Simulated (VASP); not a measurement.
# Pd (P6_3/mmc) in VASP: a series of runs

The runs below take Pd through band structure, with PBE.

Everything below comes from runs of VASP 6.6.1. Logs are shortened: lines on timing, memory, paths and dates and some standing lists are left out, and cuts for length are marked.

### Step 1. The cell of the first run

The structure is hexagonal, space group P6_3/mmc (No. 194). Conventional cell: a = 2.784 Å, b = 2.784 Å, c = 4.629 Å, α = 90.00°, β = 90.00°, γ = 120.00°. Pd (site symmetry -6m2) has 12 Pd at 2.78 to 2.82 Å within 3.7 Å.

This isn't the form of Pd at room conditions, which is fcc.

### Step 2. Band structure, PBE

INCAR reads:

```
SYSTEM = Pd
ALGO     = Normal         ! electronic algorithm
EDIFF    = 1E-6           ! SCF threshold, eV
ENCUT    = 290            ! plane-wave cutoff, eV
GGA      = PE             ! functional
GGA_COMPAT= .False.      
ISMEAR   = 2              ! smearing method
LASPH    = .True.         ! aspherical terms in the spheres
LCHARG   = .False.        ! write CHGCAR
LMAXMIX  = 4              ! l up to which the mixer works
LREAL    = .False.        ! projectors in reciprocal space
LWAVE    = .False.        ! write WAVECAR
NBANDS   = 22             ! bands
NELM     = 120            ! most SCF steps
PREC     = Accurate       ! precision mode
SIGMA    = 0.1            ! smearing width, eV
```

KPOINTS reads:

```
Automatic mesh
0
Gamma
  12 12 7
  0 0 0
```

KPOINTS_OPT reads:

```
path GMKGALHA,LM,KH
12
line-mode
reciprocal
 0.0000000000  0.0000000000  0.0000000000  G
 0.5000000000  0.0000000000  0.0000000000  M

 0.5000000000  0.0000000000  0.0000000000  M
 0.3333333333  0.3333333333  0.0000000000  K

 0.3333333333  0.3333333333  0.0000000000  K
 0.0000000000  0.0000000000  0.0000000000  G

 0.0000000000  0.0000000000  0.0000000000  G
 0.0000000000  0.0000000000  0.5000000000  A

 0.0000000000  0.0000000000  0.5000000000  A
 0.5000000000  0.0000000000  0.5000000000  L

 0.5000000000  0.0000000000  0.5000000000  L
 0.3333333333  0.3333333333  0.5000000000  H

 0.3333333333  0.3333333333  0.5000000000  H
 0.0000000000  0.0000000000  0.5000000000  A

 0.5000000000  0.0000000000  0.5000000000  L
 0.5000000000  0.0000000000  0.0000000000  M

 0.3333333333  0.3333333333  0.0000000000  K
 0.3333333333  0.3333333333  0.5000000000  H
```

POSCAR reads:

```
Pd
1.0
    2.7836650458      0.0000000000      0.0000000000
   -1.3918325229      2.4107246453      0.0000000000
    0.0000000000      0.0000000000      4.6288930000
Pd
2
Direct
    0.3333333333      0.6666666667      0.2500000000
    0.6666666667      0.3333333333      0.7500000000
```

Potentials or basis: VASP PAW PBE potentials, release 64 (Pd).

Launch:

```console
> cat potpaw_PBE.64/Pd/POTCAR > POTCAR
> mpirun -np 1 vasp_std > vasp.out
```

OUTCAR:

```text
SYSTEM = Pd
   EDIFF = 1E-6
   ENCUT = 290
   GGA = PE
   ISMEAR = 2
   LASPH = .True.
   LREAL = .False.
   NELM = 120
   PREC = Accurate

 Found     76 irreducible k-points:

 Following reciprocal coordinates:
            Coordinates               Weight
  0.000000  0.000000  0.000000      1.000000
  0.083333 -0.000000  0.000000      6.000000
  0.166667  0.000000  0.000000      6.000000
  0.250000 -0.000000  0.000000      6.000000
  0.333333  0.000000  0.000000      6.000000
  0.416667 -0.000000  0.000000      6.000000
   k-points           NKPTS =     76   k-points in BZ     NKDIM =     76   number of bands    NBANDS=     22
   number of dos      NEDOS =    301   number of ions     NIONS =      2
   total plane-waves  NPLWV =   7168
   dimension x,y,z NGX =    16 NGY =   16 NGZ =   28
   dimension x,y,z NGXF=    32 NGYF=   32 NGZF=   56
   ions per type =               2
   NGX,Y,Z   is equivalent  to a cutoff of   9.56,  9.56, 10.06 a.u.
   NGXF,Y,Z  is equivalent  to a cutoff of  19.11, 19.11, 20.11 a.u.
 SYSTEM =  Pd
   PREC   = accura    normal or accurate (medium, high low for compatibility)
   ISTART =      0    job   : 0-new  1-cont  2-samecut
   ICHARG =      2    charge: 1-file 2-atom 10-const
   ISPIN  =      1    spin polarized calculation?
   LNONCOLLINEAR =      F non collinear calculations
   LSORBIT =      F    spin-orbit coupling
   LASPH  =      T    aspherical Exc in radial PAW
   ENCUT  =  290.0 eV  21.31 Ry    4.62 a.u.   3.87  3.87  6.43*2*pi/ulx,y,z
   NELM   =    120;   NELMIN=  2; NELMDL= -5     # of ELM steps
   EDIFF  = 0.1E-05   stopping-criterion for ELM
   LREAL  =      F    real-space projection
   EDIFFG = 0.1E-04   stopping-criterion for IOM
   NSW    =      0    number of steps for IOM
   IBRION =     -1    ionic relax: 0-MD 1-quasi-New 2-CG
   NFREE  =      0    steps in history (QN), initial steepest desc. (CG)
   ISIF   =      2    stress and relaxation
   ISYM   =      2    0-nonsym 1-usesym 2-fastsym
   POTIM  = 0.5000    time-step for ionic-motion
   TEBEG  =    0.0;   TEEND  =   0.0 temperature during run

   SCALEE = 1.0000    scale energy and forces
   PSTRESS=    0.0 pullay stress
   NELECT =      20.0000    total number of electrons
   NUPDOWN=      -1.0000    fix difference up-down
   EMIN   =  10.00;   EMAX   =-10.00  energy-range for DOS
   EFERMI =   0.00;   METHOD = LEGACY
   ISMEAR =     2;   SIGMA  =   0.10  broadening in eV -4-tet -1-fermi 0-gaus
   EFERMI_NEDOS =   21; number of points for ismear=-14 and -15
   IALGO  =     38    algorithm
   IMIX   =      4    mixing-type and parameters
     AMIX     =   0.40;   BMIX     =  1.00
     AMIX_MAG =   1.60;   BMIX_MAG =  1.00
  volume/ion in A,a.u.               =      15.53       104.81
  Fermi-wavevector in a.u.,A,eV,Ry     =   1.413636  2.671385 27.189429  1.998367
  Thomas-Fermi vector in A             =   2.535261
   LORBIT       =      0    0 simple, 1 ext, 2 COOP (PROOUT), +10 PAW based schemes
   GGA     = PE    functional components
   LHFCALC =     F    Hartree Fock is set to
   AEXX    =    0.0000 exact exchange contribution
   IVDW    =     0    specifies the selected vdW correction
   LEPSILON=     F    determine dielectric tensor
   LRPA    =     F    only Hartree local field effects (RPA)

   CSHIFT  =0.1000    complex shift for real part using Kramers Kronig

   OMEGAMAX=  -1.0    maximum frequency
 non-spin polarized calculation
 Methfessel and Paxton  Order N= 2 SIGMA  =   0.10
  energy-cutoff  :      290.00
  volume of cell :       31.06
 maximum number of plane-waves:       360
 NGX is ok and might be reduce to    16

 number of electron      20.0000003 magnetization

 Free energy of the ion-electron system (eV)
  ---------------------------------------------------
  ext. energy  EPLUGINS =         0.00000000
  ---------------------------------------------------
  free energy    TOTEN  =       -10.37830470 eV

  energy without entropy =      -10.37666896  energy(sigma->0) =      -10.37789577

 E-fermi :   8.9368     XC(G=0): -12.8644

 val. band max:        8.9289981226   @ k =   0.3333   0.2500   0.4286
 cond. band min:       8.9481632082   @ k =   0.4167   0.1667   0.4286
 fundamental gap:      0.0191650855
 Fermi energy:         8.9368186485

 k-point     1 :       0.0000    0.0000    0.0000
  band No.  band energies     occupation
      1       2.1855      2.00000
      2       4.0272      2.00000
      3       6.2450      2.00000
      4       6.4271      2.00000
      5       6.4271      2.00000
      6       6.7545      2.00000
[... 14 lines left out ...]
     21      33.2967      0.00000
     22      33.2967      0.00000

 k-point     2 :       0.0833   -0.0000    0.0000
  band No.  band energies     occupation
      1       2.4022      2.00000
      2       4.1791      2.00000
      3       6.1134      2.00000
      4       6.5345      2.00000
      5       6.5686      2.00000
      6       6.6925      2.00000
[... 14 lines left out ...]
     21      34.5847      0.00000
     22      34.7451      0.00000

 k-point     3 :       0.1667    0.0000    0.0000
  band No.  band energies     occupation
      1       3.0067      2.00000
      2       4.5350      2.00000
      3       5.8865      2.00000
      4       6.4705      2.00000
      5       6.5591      2.00000
      6       6.9053      2.00000
[... 14 lines left out ...]
     21      33.6806      0.00000
     22      33.9053      0.00000

 k-point     4 :       0.2500   -0.0000    0.0000
  band No.  band energies     occupation
      1       3.8050      2.00000
      2       4.7051      2.00000
      3       5.7537      2.00000
      4       5.9283      2.00000
      5       6.3836      2.00000
      6       6.8491      2.00000
[... 14 lines left out ...]
     21      33.0631      0.00000
     22      33.8530      0.00000

 k-point     5 :       0.3333    0.0000    0.0000
  band No.  band energies     occupation
      1       4.3077      2.00000
      2       4.5584      2.00000
      3       5.1301      2.00000
      4       6.4009      2.00000
      5       6.6118      2.00000
      6       6.6260      2.00000
[... 14 lines left out ...]
     21      34.4068      0.00000
     22      34.6981      0.00000

 k-point     6 :       0.4167   -0.0000    0.0000
  band No.  band energies     occupation
      1       4.2255      2.00000
      2       4.5413      2.00000
      3       4.7449      2.00000
      4       6.4755      2.00000
      5       6.6996      2.00000
      6       6.8377      2.00000
[... 14 lines left out ...]
     21      35.2994      0.00000
     22      35.4748      0.00000

 [... further k-points ...]

------------------------ aborting loop because EDIFF is reached ----------------------------------------

  FORCE on cell =-STRESS in cart. coord.  units (eV):
  Direction    XX          YY          ZZ          XY          YZ          ZX
  --------------------------------------------------------------------------------------
  -------------------------------------------------------------------------------------
  Total       -0.4216928     -0.4216928     -0.1336375      0.0000000      0.0000000      0.0000000
  in kB      -21.7502882    -21.7502882     -6.8928217      0.0000000      0.0000000      0.0000000
  external PRESSURE =     -16.7977994 kB  Pullay stress =       0.0000000 kB

 VOLUME and BASIS-vectors are now :
 -----------------------------------------------------------------------------
  energy-cutoff  :      290.00
  volume of cell :       31.06
      direct lattice vectors                 reciprocal lattice vectors
     2.783665046  0.000000000  0.000000000     0.359238624  0.207406516  0.000000000
    -1.391832523  2.410724645  0.000000000     0.000000000  0.414813032  0.000000000
     0.000000000  0.000000000  4.628893000     0.000000000  0.000000000  0.216034374

 POSITION                                       TOTAL-FORCE (eV/Angst)
 -----------------------------------------------------------------------------------
     -0.00000      1.60715      1.15722        -0.000000      0.000000      0.000000
      1.39183      0.80357      3.47167         0.000000      0.000000      0.000000
 -----------------------------------------------------------------------------------
    total drift:                               -0.000000      0.000000     -0.000000

  FREE ENERGIE OF THE ION-ELECTRON SYSTEM (eV)
  ---------------------------------------------------
  free  energy   TOTEN  =       -10.3783047021 eV

  energy  without entropy=      -10.3766689575  energy(sigma->0) =      -10.37789577
```

OSZICAR:

```text
N       E                     dE             d eps       ncg     rms          rms(c)
DAV:   1     0.767293999568E+02    0.76729E+02   -0.69187E+03  3384   0.557E+02
DAV:   2    -0.914460037387E+01   -0.85874E+02   -0.80703E+02  3986   0.166E+02
DAV:   3    -0.108669504710E+02   -0.17224E+01   -0.17082E+01  4012   0.243E+01
[... 17 lines left out ...]
DAV:   8     0.991066794032E+04   -0.40951E-06     3012
       N       E                     dE             ncg
DAV:   1     0.246003672300E+05   -0.12591E+05     1432
DAV:   2     0.218725557159E+05   -0.27278E+04     1678
DAV:   3     0.218188648200E+05   -0.53691E+02     1680
DAV:   4     0.218184421741E+05   -0.42265E+00     1838
DAV:   5     0.218184347517E+05   -0.74224E-02     1768
DAV:   6     0.218184346055E+05   -0.14622E-03     1866
DAV:   7     0.218184346022E+05   -0.32592E-05     1478
DAV:   8     0.218184346021E+05   -0.16270E-06     1310
```

Run time: 18 s. Hardware: 1 thread of Intel Xeon 6975P-C (Granite Rapids), shared host; peak memory 0.14 GiB.

What came out:

- Free energy: -10.3783 eV
- Pressure: -1.7 GPa
- Band gap along the path: zero within the smearing

Stress tensor (GPa, compression positive):
```
-2.18  0.00  0.00
 0.00 -2.18  0.00
 0.00  0.00 -0.69
```

Levels at the corners of the path, in eV from the Fermi level:
```csv
point,band 8,band 9,band 10,band 11,band 12,band 13
Γ,-1.54,-1.54,-0.21,-0.21,0.98,6.66
M,0.02,0.04,0.20,2.55,4.40,9.41
M,0.02,0.04,0.20,2.55,4.40,9.41
K,-0.45,-0.45,-0.33,5.79,5.99,5.99
K,-0.45,-0.45,-0.33,5.79,5.99,5.99
Γ,-1.54,-1.54,-0.21,-0.21,0.98,6.66
Γ,-1.54,-1.54,-0.21,-0.21,0.98,6.66
A,-2.55,-0.64,-0.64,-0.64,-0.64,13.72
A,-2.55,-0.64,-0.64,-0.64,-0.64,13.72
L,-0.41,0.13,0.13,2.66,2.66,7.89
L,-0.41,0.13,0.13,2.66,2.66,7.89
H,-1.66,-0.15,-0.15,6.79,6.79,8.50
H,-1.66,-0.15,-0.15,6.79,6.79,8.50
A,-2.55,-0.64,-0.64,-0.64,-0.64,13.72
L,-0.41,0.13,0.13,2.66,2.66,7.89
M,0.02,0.04,0.20,2.55,4.40,9.41
K,-0.45,-0.45,-0.33,5.79,5.99,5.99
H,-1.66,-0.15,-0.15,6.79,6.79,8.50
```

Caveat: the cutoff is under 1.25 times the usual one of these potentials, so pressure, stress and relaxed cells hold a basis-set (Pulay) error.

### Step 3. Band structure, PBE

Edit INCAR of step 2 so:

```diff
@@ -2,4 +2,4 @@
 ALGO     = Normal         ! electronic algorithm
-EDIFF    = 1E-6           ! SCF threshold, eV
-ENCUT    = 290            ! plane-wave cutoff, eV
+EDIFF    = 1E-7           ! SCF threshold, eV
+ENCUT    = 500            ! plane-wave cutoff, eV
 GGA      = PE             ! functional
@@ -15,2 +15,2 @@
 PREC     = Accurate       ! precision mode
-SIGMA    = 0.1            ! smearing width, eV
+SIGMA    = 0.05           ! smearing width, eV
```

KPOINTS reads:

```
Automatic mesh
0
Gamma
  25 25 13
  0 0 0
```

KPOINTS_OPT is that of step 2.

POSCAR is that of step 2.

Potentials or basis: VASP PAW PBE potentials, release 64 (Pd).

Launch:

```console
> cat potpaw_PBE.64/Pd/POTCAR > POTCAR
> mpirun -np 1 vasp_std > vasp.out
```

Wall time 2.3 min (1 thread of Intel Xeon 6975P-C (Granite Rapids), shared host); peak memory 0.45 GiB.

The run converged. Its results:

```
Free energy             : -10.3642 eV
Pressure                : -1.8 GPa
Band gap along the path : zero within the smearing
```

Stress tensor (GPa, compression positive):
```
-2.26  0.00  0.00
 0.00 -2.26  0.00
 0.00  0.00 -0.83
```

Levels at the corners of the path, in eV from the Fermi level:
| point | band 7 | band 8 | band 9 | band 10 | band 11 | band 12 | band 13 | band 14 |
| --- | --- | --- | --- | --- | --- | --- | --- | --- |
| Γ | -2.19 | -1.54 | -1.54 | -0.21 | -0.21 | 0.99 | 6.66 | 17.08 |
| M | -1.61 | 0.01 | 0.04 | 0.19 | 2.55 | 4.40 | 9.42 | 9.72 |
| M | -1.61 | 0.01 | 0.04 | 0.19 | 2.55 | 4.40 | 9.42 | 9.72 |
| K | -1.69 | -0.46 | -0.46 | -0.33 | 5.79 | 6.00 | 6.00 | 12.07 |
| K | -1.69 | -0.46 | -0.46 | -0.33 | 5.79 | 6.00 | 6.00 | 12.07 |
| Γ | -2.19 | -1.54 | -1.54 | -0.21 | -0.21 | 0.99 | 6.66 | 17.08 |
| Γ | -2.19 | -1.54 | -1.54 | -0.21 | -0.21 | 0.99 | 6.66 | 17.08 |
| A | -2.56 | -2.56 | -0.64 | -0.64 | -0.64 | -0.64 | 13.73 | 13.73 |
| A | -2.56 | -2.56 | -0.64 | -0.64 | -0.64 | -0.64 | 13.73 | 13.73 |
| L | -0.41 | -0.41 | 0.12 | 0.12 | 2.67 | 2.67 | 7.90 | 7.90 |
| L | -0.41 | -0.41 | 0.12 | 0.12 | 2.67 | 2.67 | 7.90 | 7.90 |
| H | -1.67 | -1.67 | -0.15 | -0.15 | 6.79 | 6.79 | 8.51 | 8.51 |
| H | -1.67 | -1.67 | -0.15 | -0.15 | 6.79 | 6.79 | 8.51 | 8.51 |
| A | -2.56 | -2.56 | -0.64 | -0.64 | -0.64 | -0.64 | 13.73 | 13.73 |
| L | -0.41 | -0.41 | 0.12 | 0.12 | 2.67 | 2.67 | 7.90 | 7.90 |
| M | -1.61 | 0.01 | 0.04 | 0.19 | 2.55 | 4.40 | 9.42 | 9.72 |
| K | -1.69 | -0.46 | -0.46 | -0.33 | 5.79 | 6.00 | 6.00 | 12.07 |
| H | -1.67 | -1.67 | -0.15 | -0.15 | 6.79 | 6.79 | 8.51 | 8.51 |
